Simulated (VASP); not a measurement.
# HfO2 (Fm-3m) in VASP: further runs

HfO2 is run at these levels: PBE-based screened hybrid with 25 % exact exchange; tasks: single point.

Everything below comes from runs of VASP 6.6.1. Logs are shortened: lines on timing, memory, paths and dates and some standing lists are left out, and cuts for length are marked.

### Step 1. The cell of the first run

The structure is cubic, space group Fm-3m (No. 225). The conventional cell has a = 5.115 Å, b = 5.115 Å, c = 5.115 Å, α = 90.00°, β = 90.00°, γ = 90.00°. Hf (site symmetry m-3m) has 8 O at 2.21 Å within 2.9 Å. O (site symmetry -43m) has 4 Hf at 2.21 Å and 6 O at 2.56 Å within 2.9 Å.

### Step 2. Single point, PBE-based screened hybrid with 25 % exact exchange

Input file POSCAR:

```
HfO2
1.0
    0.0000000000      2.5575000000      2.5575000000
    2.5575000000      0.0000000000      2.5575000000
    2.5575000000      2.5575000000      0.0000000000
Hf O
1 2
Direct
    0.0000000000      0.0000000000      0.0000000000
    0.7500000000      0.7500000000      0.7500000000
    0.2500000000      0.2500000000      0.2500000000
```

Input file INCAR.step1:

```
ALGO = Normal
EDIFF = 1E-5
ENCUT = 520
GGA = PE
ISIF = 2
ISMEAR = -1
LASPH = T
LREAL = F
LWAVE = T
NBANDS = 18
NELM = 100
PREC = Accurate
SIGMA = 0.05
```

Input file INCAR.step2:

```
AEXX = 0.25
ALGO = Normal
EDIFF = 1E-6
ENCUT = 520
GGA = PE
HFSCREEN = 0.1
ISIF = 2
ISMEAR = -1
ISTART = 1
LASPH = T
LCHARG = T
LELF = T
LHFCALC = T
LREAL = F
LVHAR = T
LWAVE = F
NBANDS = 18
NELM = 100
PREC = Accurate
PRECFOCK = Normal
SIGMA = 0.05
```

Input file KPOINTS:

```
k-points
0
Gamma
  5 5 5
```

Potentials or basis: VASP PAW PBE potentials, release 64 (Hf_pv, O).

Started as:

```sh
cat potpaw_PBE.64/Hf_pv/POTCAR potpaw_PBE.64/O/POTCAR > POTCAR
cp INCAR.step1 INCAR
mpirun -np 1 vasp_std > vasp.out
cp INCAR.step2 INCAR
mpirun -np 1 vasp_std > vasp.out
```

OUTCAR:

```text
AEXX = 0.25
   EDIFF = 1E-6
   ENCUT = 520
   GGA = PE
   HFSCREEN = 0.1
   ISIF = 2
   ISMEAR = -1
   ISTART = 1
   LASPH = T
   LHFCALC = T
   LREAL = F
   NELM = 100
   PREC = Accurate
   PRECFOCK = Normal

 ion  position               nearest neighbor table
   1  0.000  0.000  0.000-   2 2.21   2 2.21   2 2.21   2 2.21   3 2.21   3 2.21   3 2.21   3 2.21

   2  0.750  0.750  0.750-   1 2.21   1 2.21   1 2.21   1 2.21
   3  0.250  0.250  0.250-   1 2.21   1 2.21   1 2.21   1 2.21

  LATTYP: Found a face centered cubic cell.
 ALAT       =     5.1150000000

  Lattice vectors:

 A1 = (   0.0000000000,   2.5575000000,   2.5575000000)
 A2 = (   2.5575000000,   0.0000000000,   2.5575000000)
 A3 = (   2.5575000000,   2.5575000000,   0.0000000000)

Analysis of symmetry for initial positions (statically):
=====================================================================
 Subroutine PRICEL returns:
 Original cell was already a primitive cell.

 Routine SETGRP: Setting up the symmetry group for a
 face centered cubic supercell.

 Subroutine GETGRP returns: Found 48 space group operations
 (whereof 48 operations were pure point group operations)
 out of a pool of 48 trial point group operations.

The static configuration has the point symmetry O_h .

Analysis of symmetry for dynamics (positions and initial velocities):
=====================================================================
 Subroutine PRICEL returns:
 Original cell was already a primitive cell.

 Routine SETGRP: Setting up the symmetry group for a
 face centered cubic supercell.

 Subroutine GETGRP returns: Found 48 space group operations
 (whereof 48 operations were pure point group operations)
 out of a pool of 48 trial point group operations.

The dynamic configuration has the point symmetry O_h .

 Subroutine INISYM returns: Found 48 space group operations
 (whereof 48 operations are pure point group operations),
 and found     1 'primitive' translations

----------------------------------------------------------------------------------------

                                     Primitive cell

  volume of cell :      33.4562

  direct lattice vectors                    reciprocal lattice vectors
     0.000000000  2.557500000  2.557500000    -0.195503421  0.195503421  0.195503421
     2.557500000  0.000000000  2.557500000     0.195503421 -0.195503421  0.195503421
     2.557500000  2.557500000  0.000000000     0.195503421  0.195503421 -0.195503421

  length of vectors
     3.616851186  3.616851186  3.616851186     0.338621859  0.338621859  0.338621859

  position of ions in fractional coordinates (direct lattice)
     0.000000000  0.000000000  0.000000000
     0.750000000  0.750000000  0.750000000
     0.250000000  0.250000000  0.250000000

  ion indices of the primitive-cell ions
   primitive index   ion index
                 1           1
                 2           2
                 3           3

----------------------------------------------------------------------------------------

 KPOINTS: k-points

Automatic generation of k-mesh.
 Grid dimensions read from file:
 generate k-points for:    5    5    5

 Generating k-lattice:

  Cartesian coordinates                     Fractional coordinates (reciprocal lattice)
    -0.039100684  0.039100684  0.039100684     0.200000000  0.000000000  0.000000000
     0.039100684 -0.039100684  0.039100684     0.000000000  0.200000000  0.000000000
     0.039100684  0.039100684 -0.039100684     0.000000000  0.000000000  0.200000000

  Length of vectors
     0.067724372  0.067724372  0.067724372

  Shift w.r.t. Gamma in fractional coordinates (k-lattice)
     0.000000000  0.000000000  0.000000000

 Subroutine IBZKPT returns following result:
 ===========================================

 Found     10 irreducible k-points:

 Following reciprocal coordinates:
            Coordinates               Weight
  0.000000  0.000000  0.000000      1.000000
  0.200000  0.000000  0.000000      8.000000
  0.400000  0.000000  0.000000      8.000000
  0.200000  0.200000  0.000000      6.000000
  0.400000  0.200000  0.000000     24.000000
 -0.400000  0.200000  0.000000     24.000000
 -0.200000  0.200000  0.000000     12.000000
  0.400000  0.400000  0.000000      6.000000
 -0.400000  0.400000  0.000000     12.000000
 -0.400000  0.400000  0.200000     24.000000
   k-points           NKPTS =     10   k-points in BZ     NKDIM =    125   number of bands    NBANDS=     18
   number of dos      NEDOS =    301   number of ions     NIONS =      3
   total plane-waves  NPLWV =  21952
   dimension x,y,z NGX =    28 NGY =   28 NGZ =   28
   dimension x,y,z NGXF=    56 NGYF=   56 NGZF=   56
   ions per type =               1   2
   NGX,Y,Z   is equivalent  to a cutoff of  12.87, 12.87, 12.87 a.u.
   NGXF,Y,Z  is equivalent  to a cutoff of  25.74, 25.74, 25.74 a.u.
 SYSTEM =  unknown system
   PREC   = accura    normal or accurate (medium, high low for compatibility)
   ISTART =      1    job   : 0-new  1-cont  2-samecut
   ICHARG =      0    charge: 1-file 2-atom 10-const
   ISPIN  =      1    spin polarized calculation?
   LNONCOLLINEAR =      F non collinear calculations
   LSORBIT =      F    spin-orbit coupling
   LASPH  =      T    aspherical Exc in radial PAW
   ENCUT  =  520.0 eV  38.22 Ry    6.18 a.u.   6.72  6.72  6.72*2*pi/ulx,y,z
   NELM   =    100;   NELMIN=  2; NELMDL=  0     # of ELM steps
   EDIFF  = 0.1E-05   stopping-criterion for ELM
   LREAL  =      F    real-space projection
   EDIFFG = 0.1E-04   stopping-criterion for IOM
   NSW    =      0    number of steps for IOM
   IBRION =     -1    ionic relax: 0-MD 1-quasi-New 2-CG
   NFREE  =      0    steps in history (QN), initial steepest desc. (CG)
   ISIF   =      2    stress and relaxation
   ISYM   =      3    0-nonsym 1-usesym 2-fastsym
   POTIM  = 0.5000    time-step for ionic-motion
   TEBEG  =    0.0;   TEEND  =   0.0 temperature during run
   PSTRESS=    0.0 pullay stress
   NELECT =      22.0000    total number of electrons
   NUPDOWN=      -1.0000    fix difference up-down
   EMIN   =  10.00;   EMAX   =-10.00  energy-range for DOS
   EFERMI =   0.00;   METHOD = LEGACY
   ISMEAR =    -1;   SIGMA  =   0.05  broadening in eV -4-tet -1-fermi 0-gaus
   EFERMI_NEDOS =   21; number of points for ismear=-14 and -15
   IALGO  =     38    algorithm
   IMIX   =      1    mixing-type and parameters
     AMIX     =   0.40;   BMIX     =  1.00
     AMIX_MAG =   1.60;   BMIX_MAG =  1.00
  volume/ion in A,a.u.               =      11.15        75.26
  Fermi-wavevector in a.u.,A,eV,Ry     =   1.423607  2.690227 27.574337  2.026657
  Thomas-Fermi vector in A             =   2.544186
   LORBIT       =      0    0 simple, 1 ext, 2 COOP (PROOUT), +10 PAW based schemes
   GGA     = PE    functional components
   LHFCALC =     T    Hartree Fock is set to
   PRECFOCK=normal    Normal, Fast or Accurate (Low or Medium for compatibility)
   ENCUT4O =  -1.0   cutoff for four orbital integrals eV
   NKREDX  =     1    reduce k-point grid by
   NKREDY  =     1    reduce k-point grid by
   NKREDZ  =     1    reduce k-point grid by
   AEXX    =    0.2500 exact exchange contribution
   HFSCREEN=    0.1000 screening length (either q_TF or 0.3 A-1)
   HFSCREENC=   0.1000 screening length for correlation (either q_TF or 0.3 A-1)
   ENCUTFOCK=  -1.0 apply spherical cutoff to Coloumb kernel
   IVDW    =     0    specifies the selected vdW correction
   LEPSILON=     F    determine dielectric tensor
   LRPA    =     F    only Hartree local field effects (RPA)
 non-spin polarized calculation
  energy-cutoff  :      520.00
  volume of cell :       33.46
 maximum number of plane-waves:       914
  NGX = 24; NGY = 24; NGZ = 24

 number of electron      21.9999993 magnetization

 Free energy of the ion-electron system (eV)
  ---------------------------------------------------
  ext. energy  EPLUGINS =         0.00000000
  ---------------------------------------------------
  free energy    TOTEN  =       -37.28252798 eV

  energy without entropy =      -37.28252798  energy(sigma->0) =      -37.28252798

 E-fermi :   3.7753     XC(G=0):  -9.3933

 val. band max:        2.6229379755   @ k =  -0.4000   0.4000   0.0000
 cond. band min:       8.5901123954   @ k =   0.0000   0.0000   0.0000
 fundamental gap:      5.9671744199
 Fermi energy:         3.7753092643

 k-point     1 :       0.0000    0.0000    0.0000
  band No.  band energies     occupation
      1     -28.5518      2.00000
      2     -28.5518      2.00000
      3     -28.5518      2.00000
      4     -17.4873      2.00000
      5     -14.4175      2.00000
      6      -2.8129      2.00000
[... 10 lines left out ...]
     17      15.2337      0.00000
     18      18.6509      0.00000

 k-point     2 :       0.2000    0.0000    0.0000
  band No.  band energies     occupation
      1     -28.7183      2.00000
      2     -28.5709      2.00000
      3     -28.5709      2.00000
      4     -16.9879      2.00000
      5     -14.7913      2.00000
      6      -2.4331      2.00000
[... 10 lines left out ...]
     17      14.6293      0.00000
     18      17.8701      0.00000

 k-point     3 :       0.4000    0.0000    0.0000
  band No.  band energies     occupation
      1     -28.9691      2.00000
      2     -28.6017      2.00000
      3     -28.6017      2.00000
      4     -16.2968      2.00000
      5     -15.1339      2.00000
      6      -1.7923      2.00000
[... 10 lines left out ...]
     17      14.2014      0.00000
     18      17.0879      0.00000

 k-point     4 :       0.2000    0.2000    0.0000
  band No.  band energies     occupation
      1     -28.7300      2.00000
      2     -28.5987      2.00000
      3     -28.5987      2.00000
      4     -16.7950      2.00000
      5     -14.9252      2.00000
      6      -2.3705      2.00000
[... 10 lines left out ...]
     17      14.3117      0.00000
     18      18.0381      0.00000

 k-point     5 :       0.4000    0.2000    0.0000
  band No.  band energies     occupation
      1     -28.9071      2.00000
      2     -28.6625      2.00000
      3     -28.6319      2.00000
      4     -16.0758      2.00000
      5     -15.3088      2.00000
      6      -2.1639      2.00000
[... 10 lines left out ...]
     17      15.0384      0.00000
     18      17.9641      0.00000

 k-point     6 :      -0.4000    0.2000    0.0000
  band No.  band energies     occupation
      1     -28.9493      2.00000
      2     -28.7302      2.00000
      3     -28.6249      2.00000
      4     -15.9229      2.00000
      5     -15.2926      2.00000
      6      -2.3617      2.00000
[... 10 lines left out ...]
     17      15.6040      0.00000
     18      17.8478      0.00000

 k-point     7 :      -0.2000    0.2000    0.0000
  band No.  band energies     occupation
      1     -28.8387      2.00000
      2     -28.6728      2.00000
      3     -28.5872      2.00000
      4     -16.3657      2.00000
      5     -15.1635      2.00000
      6      -2.3910      2.00000
[... 10 lines left out ...]
     17      14.9418      0.00000
     18      17.8296      0.00000

 k-point     8 :       0.4000    0.4000    0.0000
  band No.  band energies     occupation
      1     -28.9925      2.00000
      2     -28.6734      2.00000
      3     -28.6734      2.00000
      4     -15.6073      2.00000
      5     -15.5379      2.00000
      6      -3.5139      2.00000
[... 10 lines left out ...]
     17      15.6860      0.00000
     18      18.6477      0.00000

 k-point     9 :      -0.4000    0.4000    0.0000
  band No.  band energies     occupation
      1     -28.9723      2.00000
      2     -28.7638      2.00000
      3     -28.6691      2.00000
      4     -15.6573      2.00000
      5     -15.3585      2.00000
      6      -3.5257      2.00000
[... 10 lines left out ...]
     17      17.7967      0.00000
     18      18.6469      0.00000

 k-point    10 :      -0.4000    0.4000    0.2000
  band No.  band energies     occupation
      1     -28.9142      2.00000
      2     -28.7902      2.00000
      3     -28.6650      2.00000
      4     -15.5832      2.00000
      5     -15.5083      2.00000
      6      -2.7357      2.00000
[... 10 lines left out ...]
     17      16.7251      0.00000
     18      18.7024      0.00000

------------------------ aborting loop because EDIFF is reached ----------------------------------------

  FORCE on cell =-STRESS in cart. coord.  units (eV):
  Direction    XX          YY          ZZ          XY          YZ          ZX
  --------------------------------------------------------------------------------------
  -------------------------------------------------------------------------------------
  Total       -2.8273855     -2.8273855     -2.8273855      0.0000000      0.0000000      0.0000000
  in kB     -135.4000047   -135.4000047   -135.4000047      0.0000000      0.0000000      0.0000000
  external PRESSURE =    -135.4000047 kB  Pullay stress =       0.0000000 kB

 VOLUME and BASIS-vectors are now :
 -----------------------------------------------------------------------------
  energy-cutoff  :      520.00
  volume of cell :       33.46
      direct lattice vectors                 reciprocal lattice vectors
     0.000000000  2.557500000  2.557500000    -0.195503421  0.195503421  0.195503421
     2.557500000  0.000000000  2.557500000     0.195503421 -0.195503421  0.195503421
     2.557500000  2.557500000  0.000000000     0.195503421  0.195503421 -0.195503421

 POSITION                                       TOTAL-FORCE (eV/Angst)
 -----------------------------------------------------------------------------------
      0.00000      0.00000      0.00000         0.000000      0.000000      0.000000
      3.83625      3.83625      3.83625         0.000000      0.000000      0.000000
      1.27875      1.27875      1.27875        -0.000000     -0.000000     -0.000000
 -----------------------------------------------------------------------------------
    total drift:                                0.000000      0.000002      0.000000

  FREE ENERGIE OF THE ION-ELECTRON SYSTEM (eV)
  ---------------------------------------------------
  free  energy   TOTEN  =       -37.2825279804 eV

  energy  without entropy=      -37.2825279804  energy(sigma->0) =      -37.28252798
```

It took 20 min on 1 thread of Intel Xeon Platinum 8559C (Emerald Rapids), shared host; peak memory 0.27 GiB.

What came out:

```
Free energy            : -37.2825 eV
Pressure               : -13.5 GPa
Band gap on the k mesh : 5.97 eV (least direct gap 6.27 eV)
```

Levels at points of the mesh, in eV from the valence-band top:
```csv
k point,band 9,band 10,band 11,band 12,band 13,band 14
"(0.00, 0.00, 0.00)",-0.45,-0.45,-0.45,5.97,5.97,7.74
```

Caveat: the k points lie up to 0.43 Å⁻¹ apart; the PAW data sets were made with another functional, which shifts forces and pressure a little; spin-orbit coupling is left out, which moves the levels of the heavy elements; an odd mesh through Γ misses points on the zone boundary, where band edges can lie.

(Continued in part 2 of 2.)
